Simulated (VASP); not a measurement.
**V: single point with LDA**

The system is V.

```
CELL_PARAMETERS angstrom
-1.47500 1.47500 1.47500
1.47500 -1.47500 1.47500
1.47500 1.47500 -1.47500
ATOMIC_POSITIONS crystal
V 0.00000 0.00000 0.00000
```

```json
{
  "Program": "VASP 6.6.1",
  "Task": "single point",
  "Functional": "LDA",
  "Potentials or basis": "VASP PAW LDA potentials, release 64 (V_sv)",
  "Cutoff": "500 eV",
  "k mesh": "8 × 8 × 8",
  "Occupations": "gaussian, width 0.1 eV",
  "Spin": "no spin polarisation"
}
```

```
Pressure               : -5.8 GPa
Band gap on the k mesh : zero (an odd number of electrons rules out a gap without spin polarisation)
```

Levels at points of the mesh, in eV from the Fermi level:
```csv
k point,band 4,band 5,band 6,band 7,band 8,band 9
"(0.00, 0.00, 0.00)",-36.49,-6.60,0.42,0.42,0.42,2.54
"(0.50, 0.00, 0.00)",-36.50,-3.33,-1.23,1.93,2.56,2.94
"(0.50, 0.50, 0.50)",-37.22,-3.22,-3.22,4.00,4.00,4.00
```

Wall time 3.1 s on 1 thread of Intel Xeon 8481C, with other jobs on the host, peak memory 0.12 GiB.

Caveat: the k points lie up to 0.38 Å⁻¹ apart, too coarse for converged energies and pressures of a metal.
